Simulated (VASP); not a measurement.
# RbBr (Pm-3m) in VASP: single point with PBEsol

Aim: the single point of RbBr with PBEsol.

All numbers are computed with VASP 6.6.1; they aren't measurements. Logs are shortened: lines on timing, memory, paths and dates and some standing lists are left out, and cuts for length are marked.

## Step 1: The cell of the first run

Symmetry: Pm-3m, No. 221, cubic system. The conventional cell has a = 4.126 Å, b = 4.126 Å, c = 4.126 Å, α = 90.00°, β = 90.00°, γ = 90.00°. Rb (site symmetry m-3m) has 8 Br at 3.57 Å and 6 Rb at 4.13 Å within 4.7 Å. Within 4.7 Å of Br (site symmetry m-3m) lie 8 Rb at 3.57 Å and 6 Br at 4.13 Å.

## Step 2: Single point, PBEsol

Contents of INCAR:

```
  PREC = Accurate
  ENCUT = 500
  EDIFF = 1E-6
  ISMEAR = 0
  SIGMA = 0.1
  LREAL = False
  LASPH = True
  NELM = 120
  ALGO = Normal
  ISIF = 2
  LWAVE = False
  LCHARG = False
  GGA = PS
  NBANDS = 15
  GGA_COMPAT = False
```

Contents of KPOINTS:

```
Automatic mesh
0
Gamma
  4 4 4
```

Contents of POSCAR:

```
RbBr
1.0
    4.1260773000      0.0000000000      0.0000000000
    0.0000000000      4.1260773000      0.0000000000
    0.0000000000      0.0000000000      4.1260773000
Rb Br
1 1
Direct
    0.0000000000      0.0000000000      0.0000000000
    0.5000000000      0.5000000000      0.5000000000
```

Potentials or basis: VASP PAW PBE potentials, release 64 (Rb_sv, Br).

Launch:

```
cat potpaw_PBE.64/Rb_sv/POTCAR potpaw_PBE.64/Br/POTCAR > POTCAR
mpirun -np 1 vasp_std > vasp.out
```

OUTCAR:

```text
PREC = Accurate
   ENCUT = 500
   EDIFF = 1E-6
   ISMEAR = 0
   LREAL = False
   LASPH = True
   NELM = 120
   ISIF = 2
   GGA = PS

 ion  position               nearest neighbor table
   1  0.000  0.000  0.000-   2 3.57   2 3.57   2 3.57   2 3.57   2 3.57   2 3.57   2 3.57   2 3.57

   2  0.500  0.500  0.500-   1 3.57   1 3.57   1 3.57   1 3.57   1 3.57   1 3.57   1 3.57   1 3.57

  LATTYP: Found a simple cubic cell.
 ALAT       =     4.1260773000

  Lattice vectors:

 A1 = (   4.1260773000,   0.0000000000,   0.0000000000)
 A2 = (   0.0000000000,   4.1260773000,   0.0000000000)
 A3 = (   0.0000000000,   0.0000000000,   4.1260773000)

Analysis of symmetry for initial positions (statically):
=====================================================================
 Subroutine PRICEL returns:
 Original cell was already a primitive cell.

 Routine SETGRP: Setting up the symmetry group for a
 simple cubic supercell.

 Subroutine GETGRP returns: Found 48 space group operations
 (whereof 48 operations were pure point group operations)
 out of a pool of 48 trial point group operations.

The static configuration has the point symmetry O_h .

Analysis of symmetry for dynamics (positions and initial velocities):
=====================================================================
 Subroutine PRICEL returns:
 Original cell was already a primitive cell.

 Routine SETGRP: Setting up the symmetry group for a
 simple cubic supercell.

 Subroutine GETGRP returns: Found 48 space group operations
 (whereof 48 operations were pure point group operations)
 out of a pool of 48 trial point group operations.

The dynamic configuration has the point symmetry O_h .

 Subroutine INISYM returns: Found 48 space group operations
 (whereof 48 operations are pure point group operations),
 and found     1 'primitive' translations

----------------------------------------------------------------------------------------

                                     Primitive cell

  volume of cell :      70.2445

  direct lattice vectors                    reciprocal lattice vectors
     4.126077300  0.000000000  0.000000000     0.242360947  0.000000000  0.000000000
     0.000000000  4.126077300  0.000000000     0.000000000  0.242360947  0.000000000
     0.000000000  0.000000000  4.126077300     0.000000000  0.000000000  0.242360947

  length of vectors
     4.126077300  4.126077300  4.126077300     0.242360947  0.242360947  0.242360947

  position of ions in fractional coordinates (direct lattice)
     0.000000000  0.000000000  0.000000000
     0.500000000  0.500000000  0.500000000

  ion indices of the primitive-cell ions
   primitive index   ion index
                 1           1
                 2           2

----------------------------------------------------------------------------------------

 KPOINTS: Automatic mesh

Automatic generation of k-mesh.
 Grid dimensions read from file:
 generate k-points for:    4    4    4

 Generating k-lattice:

  Cartesian coordinates                     Fractional coordinates (reciprocal lattice)
     0.060590237  0.000000000  0.000000000     0.250000000  0.000000000  0.000000000
     0.000000000  0.060590237  0.000000000     0.000000000  0.250000000  0.000000000
     0.000000000  0.000000000  0.060590237     0.000000000  0.000000000  0.250000000

  Length of vectors
     0.060590237  0.060590237  0.060590237

  Shift w.r.t. Gamma in fractional coordinates (k-lattice)
     0.000000000  0.000000000  0.000000000

 Subroutine IBZKPT returns following result:
 ===========================================

 Found     10 irreducible k-points:

 Following reciprocal coordinates:
            Coordinates               Weight
  0.000000  0.000000  0.000000      1.000000
  0.250000  0.000000  0.000000      6.000000
  0.500000  0.000000  0.000000      3.000000
  0.250000  0.250000  0.000000     12.000000
  0.500000  0.250000  0.000000     12.000000
  0.500000  0.500000  0.000000      3.000000
  0.250000  0.250000  0.250000      8.000000
  0.500000  0.250000  0.250000     12.000000
  0.500000  0.500000  0.250000      6.000000
  0.500000  0.500000  0.500000      1.000000
   k-points           NKPTS =     10   k-points in BZ     NKDIM =     10   number of bands    NBANDS=     15
   number of dos      NEDOS =    301   number of ions     NIONS =      2
   total plane-waves  NPLWV =  27000
   dimension x,y,z NGX =    30 NGY =   30 NGZ =   30
   dimension x,y,z NGXF=    60 NGYF=   60 NGZF=   60
   ions per type =               1   1
   NGX,Y,Z   is equivalent  to a cutoff of  12.09, 12.09, 12.09 a.u.
   NGXF,Y,Z  is equivalent  to a cutoff of  24.17, 24.17, 24.17 a.u.
 SYSTEM =  unknown system
   PREC   = accura    normal or accurate (medium, high low for compatibility)
   ISTART =      0    job   : 0-new  1-cont  2-samecut
   ICHARG =      2    charge: 1-file 2-atom 10-const
   ISPIN  =      1    spin polarized calculation?
   LNONCOLLINEAR =      F non collinear calculations
   LSORBIT =      F    spin-orbit coupling
   LASPH  =      T    aspherical Exc in radial PAW
   ENCUT  =  500.0 eV  36.75 Ry    6.06 a.u.   7.52  7.52  7.52*2*pi/ulx,y,z
   NELM   =    120;   NELMIN=  2; NELMDL= -5     # of ELM steps
   EDIFF  = 0.1E-05   stopping-criterion for ELM
   LREAL  =      F    real-space projection
   EDIFFG = 0.1E-04   stopping-criterion for IOM
   NSW    =      0    number of steps for IOM
   IBRION =     -1    ionic relax: 0-MD 1-quasi-New 2-CG
   NFREE  =      0    steps in history (QN), initial steepest desc. (CG)
   ISIF   =      2    stress and relaxation
   ISYM   =      2    0-nonsym 1-usesym 2-fastsym
   POTIM  = 0.5000    time-step for ionic-motion
   TEBEG  =    0.0;   TEEND  =   0.0 temperature during run
   PSTRESS=    0.0 pullay stress
   NELECT =      16.0000    total number of electrons
   NUPDOWN=      -1.0000    fix difference up-down
   EMIN   =  10.00;   EMAX   =-10.00  energy-range for DOS
   EFERMI =   0.00;   METHOD = LEGACY
   ISMEAR =     0;   SIGMA  =   0.10  broadening in eV -4-tet -1-fermi 0-gaus
   EFERMI_NEDOS =   21; number of points for ismear=-14 and -15
   IALGO  =     38    algorithm
   IMIX   =      4    mixing-type and parameters
     AMIX     =   0.40;   BMIX     =  1.00
     AMIX_MAG =   1.60;   BMIX_MAG =  1.00
  volume/ion in A,a.u.               =      35.12       237.02
  Fermi-wavevector in a.u.,A,eV,Ry     =   0.999795  1.889338 13.600238  0.999589
  Thomas-Fermi vector in A             =   2.132108
   LORBIT       =      0    0 simple, 1 ext, 2 COOP (PROOUT), +10 PAW based schemes
   GGA     = PS    functional components
   LHFCALC =     F    Hartree Fock is set to
   AEXX    =    0.0000 exact exchange contribution
   IVDW    =     0    specifies the selected vdW correction
   LEPSILON=     F    determine dielectric tensor
   LRPA    =     F    only Hartree local field effects (RPA)
 non-spin polarized calculation
 Gauss-broadening in eV      SIGMA  =   0.10
  energy-cutoff  :      500.00
  volume of cell :       70.24
 maximum number of plane-waves:      1803
   NGX = 15   NGY = 15   NGZ = 15

 number of electron      16.0000005 magnetization

 Free energy of the ion-electron system (eV)
  ---------------------------------------------------
  ext. energy  EPLUGINS =         0.00000000
  ---------------------------------------------------
  free energy    TOTEN  =        -6.29369018 eV

  energy without entropy =       -6.29369018  energy(sigma->0) =       -6.29369018

 E-fermi :  -0.2295     XC(G=0):  -8.1183

 val. band max:       -0.7649894882   @ k =   0.5000   0.5000   0.0000
 cond. band min:       3.1366795991   @ k =   0.0000   0.0000   0.0000
 fundamental gap:      3.9016690873
 Fermi energy:        -0.2295299080

 k-point     1 :       0.0000    0.0000    0.0000
  band No.  band energies     occupation
      1     -25.7976      2.00000
      2     -13.4016      2.00000
      3      -9.7901      2.00000
      4      -9.7901      2.00000
      5      -9.7901      2.00000
      6      -0.9222      2.00000
      7      -0.9222      2.00000
      8      -0.9222      2.00000
      9       3.1367      0.00000
     10       4.6940      0.00000
     11       4.6940      0.00000
     12       9.1339      0.00000
     13       9.1339      0.00000
     14       9.1339      0.00000
     15      11.8390      0.00000

 k-point     2 :       0.2500    0.0000    0.0000
  band No.  band energies     occupation
      1     -25.7871      2.00000
      2     -13.3977      2.00000
      3      -9.8644      2.00000
      4      -9.7656      2.00000
      5      -9.7656      2.00000
      6      -1.8547      2.00000
      7      -0.9594      2.00000
      8      -0.9594      2.00000
      9       4.4380      0.00000
     10       5.1597      0.00000
     11       5.9124      0.00000
     12       8.9152      0.00000
     13       8.9152      0.00000
     14       9.4664      0.00000
     15       9.6004      0.00000

 k-point     3 :       0.5000    0.0000    0.0000
  band No.  band energies     occupation
      1     -25.7766      2.00000
      2     -13.3967      2.00000
      3      -9.9266      2.00000
      4      -9.7409      2.00000
      5      -9.7409      2.00000
      6      -2.5299      2.00000
      7      -0.9991      2.00000
      8      -0.9991      2.00000
      9       6.0219      0.00000
     10       6.1618      0.00000
     11       6.7659      0.00000
     12       7.8073      0.00000
     13       9.0285      0.00000
     14       9.0285      0.00000
     15       9.9411      0.00000
[... 91 lines left out ...]
 k-point     9 :       0.5000    0.5000    0.2500
  band No.  band energies     occupation
      1     -25.7482      2.00000
      2     -13.1562      2.00000
      3     -10.0648      2.00000
      4     -10.0648      2.00000
      5      -9.8674      2.00000
      6      -1.9838      2.00000
      7      -1.9838      2.00000
      8      -1.5358      2.00000
      9       5.5492      0.00000
     10       6.8931      0.00000
     11       7.1145      0.00000
     12       7.1145      0.00000
     13       9.2792      0.00000
     14       9.2792      0.00000
     15      11.1300      0.00000

 k-point    10 :       0.5000    0.5000    0.5000
  band No.  band energies     occupation
      1     -25.7391      2.00000
      2     -13.1017      2.00000
      3     -10.0204      2.00000
      4     -10.0204      2.00000
      5     -10.0204      2.00000
      6      -2.1315      2.00000
      7      -2.1315      2.00000
      8      -2.1315      2.00000
      9       7.3234      0.00000
     10       7.3234      0.00000
     11       7.3234      0.00000
     12       8.5238      0.00000
     13       8.5238      0.00000
     14       8.5238      0.00000
     15      11.4054      0.00000

------------------------ aborting loop because EDIFF is reached ----------------------------------------

  FORCE on cell =-STRESS in cart. coord.  units (eV):
  Direction    XX          YY          ZZ          XY          YZ          ZX
  --------------------------------------------------------------------------------------
  -------------------------------------------------------------------------------------
  Total       -0.2356932     -0.2356932     -0.2356932      0.0000000      0.0000000      0.0000000
  in kB       -5.3758300     -5.3758300     -5.3758300      0.0000000      0.0000000      0.0000000
  external PRESSURE =      -5.3758300 kB  Pullay stress =       0.0000000 kB

 VOLUME and BASIS-vectors are now :
 -----------------------------------------------------------------------------
  energy-cutoff  :      500.00
  volume of cell :       70.24
      direct lattice vectors                 reciprocal lattice vectors
     4.126077300  0.000000000  0.000000000     0.242360947  0.000000000  0.000000000
     0.000000000  4.126077300  0.000000000     0.000000000  0.242360947  0.000000000
     0.000000000  0.000000000  4.126077300     0.000000000  0.000000000  0.242360947

 POSITION                                       TOTAL-FORCE (eV/Angst)
 -----------------------------------------------------------------------------------
      0.00000      0.00000      0.00000         0.000000      0.000000      0.000000
      2.06304      2.06304      2.06304         0.000000      0.000000      0.000000
 -----------------------------------------------------------------------------------
    total drift:                                0.000000      0.000000     -0.000000

  FREE ENERGIE OF THE ION-ELECTRON SYSTEM (eV)
  ---------------------------------------------------
  free  energy   TOTEN  =        -6.2936901825 eV

  energy  without entropy=       -6.2936901825  energy(sigma->0) =       -6.29369018
```

It took 6.9 s on 1 thread of AMD EPYC 7R13 (Zen 3), shared host; peak memory 0.13 GiB.

Results:

```
Free energy            : -6.2937 eV
Pressure               : -0.5 GPa
Band gap on the k mesh : 3.90 eV (least direct gap 4.06 eV)
```

Caveat: the PAW data sets were made with another functional, which shifts forces and pressure a little.
